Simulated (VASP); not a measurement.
# Pd (Fm-3m) in VASP: single point with PBE

Aim: the single point of Pd with PBE.

Program: VASP 6.6.1. These are calculated values, not measurements. Logs are shortened: lines on timing, memory, paths and dates and some standing lists are left out, and cuts for length are marked.

## 1. The cell of the first run

Symmetry: Fm-3m, No. 225, cubic system. Conventional cell: a = 3.945 Å, b = 3.945 Å, c = 3.945 Å, α = 90.00°, β = 90.00°, γ = 90.00°. Pd (site symmetry m-3m) has 12 Pd at 2.79 Å within 3.7 Å.

## 2. Single point, PBE

Contents of INCAR:

```
SYSTEM = Pd
PREC = Accurate ; ENCUT = 500
EDIFF = 1E-6 ; ISMEAR = -1
SIGMA = 0.08 ; LREAL = .FALSE.
LASPH = .TRUE. ; NELM = 120
ALGO = Normal ; ISIF = 2
LWAVE = .FALSE. ; LCHARG = .TRUE.
GGA = PE ; LELF = .TRUE.
LVHAR = .TRUE. ; NBANDS = 11
GGA_COMPAT = .FALSE.
```

Contents of KPOINTS:

```
Automatic mesh
0
G
  19 19 19
  0 0 0
```

Contents of POSCAR:

```
Pd
1.0
    0.0000000000      1.9726083356      1.9726083356
    1.9726083356      0.0000000000      1.9726083356
    1.9726083356      1.9726083356      0.0000000000
Pd
1
Direct
    0.0000000000      0.0000000000      0.0000000000
```

Potentials or basis: VASP PAW PBE potentials, release 64 (Pd).

Run with:

```
$ cat potpaw_PBE.64/Pd/POTCAR > POTCAR
$ mpirun -np 1 vasp_std > vasp.out
```

OUTCAR:

```text
SYSTEM = Pd
   PREC = Accurate
   ENCUT = 500
   EDIFF = 1E-6
   ISMEAR = -1
   LREAL = .FALSE.
   LASPH = .TRUE.
   NELM = 120
   ISIF = 2
   GGA = PE

 ion  position               nearest neighbor table
   1  0.000  0.000  0.000-

  LATTYP: Found a face centered cubic cell.
 ALAT       =     3.9452166712

  Lattice vectors:

 A1 = (   0.0000000000,   1.9726083356,   1.9726083356)
 A2 = (   1.9726083356,   0.0000000000,   1.9726083356)
 A3 = (   1.9726083356,   1.9726083356,   0.0000000000)

Analysis of symmetry for initial positions (statically):
=====================================================================
 Subroutine PRICEL returns:
 Original cell was already a primitive cell.

 Routine SETGRP: Setting up the symmetry group for a
 face centered cubic supercell.

 Subroutine GETGRP returns: Found 48 space group operations
 (whereof 48 operations were pure point group operations)
 out of a pool of 48 trial point group operations.

The static configuration has the point symmetry O_h .

Analysis of symmetry for dynamics (positions and initial velocities):
=====================================================================
 Subroutine PRICEL returns:
 Original cell was already a primitive cell.

 Routine SETGRP: Setting up the symmetry group for a
 face centered cubic supercell.

 Subroutine GETGRP returns: Found 48 space group operations
 (whereof 48 operations were pure point group operations)
 out of a pool of 48 trial point group operations.

The dynamic configuration has the point symmetry O_h .

 Subroutine INISYM returns: Found 48 space group operations
 (whereof 48 operations are pure point group operations),
 and found     1 'primitive' translations

----------------------------------------------------------------------------------------

                                     Primitive cell

  volume of cell :      15.3516

  direct lattice vectors                    reciprocal lattice vectors
     0.000000000  1.972608336  1.972608336    -0.253471503  0.253471503  0.253471503
     1.972608336  0.000000000  1.972608336     0.253471503 -0.253471503  0.253471503
     1.972608336  1.972608336  0.000000000     0.253471503  0.253471503 -0.253471503

  length of vectors
     2.789689461  2.789689461  2.789689461     0.439025522  0.439025522  0.439025522

  position of ions in fractional coordinates (direct lattice)
     0.000000000  0.000000000  0.000000000

  ion indices of the primitive-cell ions
   primitive index   ion index
                 1           1

----------------------------------------------------------------------------------------

 KPOINTS: Automatic mesh

Automatic generation of k-mesh.
 Grid dimensions read from file:
 generate k-points for:   19   19   19

 Generating k-lattice:

  Cartesian coordinates                     Fractional coordinates (reciprocal lattice)
    -0.013340605  0.013340605  0.013340605     0.052631579  0.000000000  0.000000000
     0.013340605 -0.013340605  0.013340605     0.000000000  0.052631579  0.000000000
     0.013340605  0.013340605 -0.013340605     0.000000000  0.000000000  0.052631579

  Length of vectors
     0.023106606  0.023106606  0.023106606

  Shift w.r.t. Gamma in fractional coordinates (k-lattice)
     0.000000000  0.000000000  0.000000000

 Subroutine IBZKPT returns following result:
 ===========================================

 Found    220 irreducible k-points:

 Following reciprocal coordinates:
            Coordinates               Weight
  0.000000  0.000000  0.000000      1.000000
  0.052632  0.000000  0.000000      8.000000
  0.105263  0.000000  0.000000      8.000000
  0.157895  0.000000  0.000000      8.000000
  0.210526  0.000000  0.000000      8.000000
  0.263158  0.000000  0.000000      8.000000
[... 16 lines left out ...]
 -0.315789  0.052632  0.000000     24.000000
 -0.263158  0.052632  0.000000     24.000000
 [... further k-points ...]
   k-points           NKPTS =    220   k-points in BZ     NKDIM =    220   number of bands    NBANDS=     11
   number of dos      NEDOS =    301   number of ions     NIONS =      1
   total plane-waves  NPLWV =   8000
   dimension x,y,z NGX =    20 NGY =   20 NGZ =   20
   dimension x,y,z NGXF=    40 NGYF=   40 NGZF=   40
   ions per type =               1
   NGX,Y,Z   is equivalent  to a cutoff of  11.92, 11.92, 11.92 a.u.
   NGXF,Y,Z  is equivalent  to a cutoff of  23.84, 23.84, 23.84 a.u.
 SYSTEM =  Pd
   PREC   = accura    normal or accurate (medium, high low for compatibility)
   ISTART =      0    job   : 0-new  1-cont  2-samecut
   ICHARG =      2    charge: 1-file 2-atom 10-const
   ISPIN  =      1    spin polarized calculation?
   LNONCOLLINEAR =      F non collinear calculations
   LSORBIT =      F    spin-orbit coupling
   LASPH  =      T    aspherical Exc in radial PAW
   ENCUT  =  500.0 eV  36.75 Ry    6.06 a.u.   5.09  5.09  5.09*2*pi/ulx,y,z
   NELM   =    120;   NELMIN=  2; NELMDL= -5     # of ELM steps
   EDIFF  = 0.1E-05   stopping-criterion for ELM
   LREAL  =      F    real-space projection
   EDIFFG = 0.1E-04   stopping-criterion for IOM
   NSW    =      0    number of steps for IOM
   IBRION =     -1    ionic relax: 0-MD 1-quasi-New 2-CG
   NFREE  =      0    steps in history (QN), initial steepest desc. (CG)
   ISIF   =      2    stress and relaxation
   ISYM   =      2    0-nonsym 1-usesym 2-fastsym
   POTIM  = 0.5000    time-step for ionic-motion
   TEBEG  =    0.0;   TEEND  =   0.0 temperature during run
   PSTRESS=    0.0 pullay stress
   NELECT =      10.0000    total number of electrons
   NUPDOWN=      -1.0000    fix difference up-down
   EMIN   =  10.00;   EMAX   =-10.00  energy-range for DOS
   EFERMI =   0.00;   METHOD = LEGACY
   ISMEAR =    -1;   SIGMA  =   0.08  broadening in eV -4-tet -1-fermi 0-gaus
   EFERMI_NEDOS =   21; number of points for ismear=-14 and -15
   IALGO  =     38    algorithm
   IMIX   =      4    mixing-type and parameters
     AMIX     =   0.40;   BMIX     =  1.00
     AMIX_MAG =   1.60;   BMIX_MAG =  1.00
  volume/ion in A,a.u.               =      15.35       103.60
  Fermi-wavevector in a.u.,A,eV,Ry     =   1.419136  2.681778 27.401406  2.013947
  Thomas-Fermi vector in A             =   2.540188
   LORBIT       =      0    0 simple, 1 ext, 2 COOP (PROOUT), +10 PAW based schemes
   GGA     = PE    functional components
   LHFCALC =     F    Hartree Fock is set to
   AEXX    =    0.0000 exact exchange contribution
   IVDW    =     0    specifies the selected vdW correction
   LEPSILON=     F    determine dielectric tensor
   LRPA    =     F    only Hartree local field effects (RPA)
 non-spin polarized calculation
  energy-cutoff  :      500.00
  volume of cell :       15.35
 maximum number of plane-waves:       399
   NGX = 11   NGY = 11   NGZ = 11

 number of electron      10.0000000 magnetization

 number of electron       9.9999995 magnetization

 Free energy of the ion-electron system (eV)
  ---------------------------------------------------
  ext. energy  EPLUGINS =         0.00000000
  ---------------------------------------------------
  free energy    TOTEN  =        -5.24036019 eV

  energy without entropy =       -5.19435219  energy(sigma->0) =       -5.21735619

 E-fermi :   9.1494     XC(G=0): -12.9360

 val. band max:        9.1471206972   @ k =  -0.4737   0.2632   0.0000
 cond. band min:       9.1510455021   @ k =  -0.3684   0.4211   0.0526
 fundamental gap:      0.0039248050
 Fermi energy:         9.1494038113

 k-point     1 :       0.0000    0.0000    0.0000
  band No.  band energies     occupation
      1       2.2887      2.00000
      2       6.4659      2.00000
      3       6.4659      2.00000
      4       6.4659      2.00000
      5       7.9723      2.00000
      6       7.9723      2.00000
      7      26.2896      0.00000
      8      30.8371      0.00000
      9      30.8371      0.00000
     10      30.8371      0.00000
     11      35.4559      0.00000

 k-point     2 :       0.0526    0.0000    0.0000
  band No.  band energies     occupation
      1       2.3862      2.00000
      2       6.4323      2.00000
      3       6.4992      2.00000
      4       6.4992      2.00000
      5       7.9565      2.00000
      6       7.9565      2.00000
      7      26.3861      0.00000
      8      30.1448      0.00000
      9      30.9420      0.00000
     10      30.9420      0.00000
     11      35.5720      0.00000

 k-point     3 :       0.1053    0.0000    0.0000
  band No.  band energies     occupation
      1       2.6697      2.00000
      2       6.3464      2.00000
      3       6.5876      2.00000
      4       6.5876      2.00000
      5       7.9219      2.00000
      6       7.9219      2.00000
      7      26.5937      0.00000
      8      28.7210      0.00000
      9      31.2392      0.00000
     10      31.2392      0.00000
     11      36.0564      0.00000

 k-point     4 :       0.1579    0.0000    0.0000
  band No.  band energies     occupation
      1       3.1052      2.00000
      2       6.2574      2.00000
      3       6.6926      2.00000
      4       6.6926      2.00000
      5       7.9097      2.00000
      6       7.9097      2.00000
      7      26.3048      0.00000
      8      27.5784      0.00000
      9      31.6705      0.00000
     10      31.6705      0.00000
     11      35.0792      0.00000
[... 239 lines left out ...]
 k-point    22 :      -0.3684    0.0526    0.0000
  band No.  band energies     occupation
      1       4.2719      2.00000
      2       6.4888      2.00000
      3       6.5610      2.00000
      4       8.0631      2.00000
      5       8.6748      1.99471
      6       9.4995      0.02482
      7      18.4725      0.00000
      8      26.0923      0.00000
      9      29.5543      0.00000
     10      31.0839      0.00000
     11      35.2830      0.00000

 k-point    23 :      -0.3158    0.0526    0.0000
  band No.  band energies     occupation
      1       4.2929      2.00000
      2       6.5846      2.00000
      3       6.6538      2.00000
      4       7.3057      2.00000
      5       8.3662      1.99989
      6       8.9645      1.81967
      7      20.3034      0.00000
      8      26.5115      0.00000
      9      30.0507      0.00000
     10      32.2427      0.00000
     11      34.5453      0.00000

 k-point    24 :      -0.2632    0.0526    0.0000
  band No.  band energies     occupation
      1       4.1868      2.00000
      2       6.5398      2.00000
      3       6.7507      2.00000
      4       6.7552      2.00000
      5       8.0609      2.00000
      6       8.5739      1.99850
      7      22.2427      0.00000
      8      26.9646      0.00000
      9      30.6182      0.00000
     10      33.5184      0.00000
     11      33.7249      0.00000

 [... further k-points ...]

------------------------ aborting loop because EDIFF is reached ----------------------------------------

  FORCE on cell =-STRESS in cart. coord.  units (eV):
  Direction    XX          YY          ZZ          XY          YZ          ZX
  --------------------------------------------------------------------------------------
  -------------------------------------------------------------------------------------
  Total       -0.0219463     -0.0219463     -0.0219463      0.0000000      0.0000000      0.0000000
  in kB       -2.2904462     -2.2904462     -2.2904462      0.0000000      0.0000000      0.0000000
  external PRESSURE =      -2.2904462 kB  Pullay stress =       0.0000000 kB

 VOLUME and BASIS-vectors are now :
 -----------------------------------------------------------------------------
  energy-cutoff  :      500.00
  volume of cell :       15.35
      direct lattice vectors                 reciprocal lattice vectors
     0.000000000  1.972608336  1.972608336    -0.253471503  0.253471503  0.253471503
     1.972608336  0.000000000  1.972608336     0.253471503 -0.253471503  0.253471503
     1.972608336  1.972608336  0.000000000     0.253471503  0.253471503 -0.253471503

 POSITION                                       TOTAL-FORCE (eV/Angst)
 -----------------------------------------------------------------------------------
      0.00000      0.00000      0.00000         0.000000      0.000000      0.000000
 -----------------------------------------------------------------------------------
    total drift:                                0.000000      0.000000      0.000000

  FREE ENERGIE OF THE ION-ELECTRON SYSTEM (eV)
  ---------------------------------------------------
  free  energy   TOTEN  =        -5.2403601877 eV

  energy  without entropy=       -5.1943521885  energy(sigma->0) =       -5.21735619
```

Wall time 20 s (1 thread of Intel Xeon 8481C, shared host); peak memory 0.15 GiB.

What came out:

```yaml
Free_energy: -5.2404 eV
Pressure: -0.2 GPa
Band_gap_on_the_k_mesh: zero (bands 5 and 6 overlap by 1.47 eV)
```
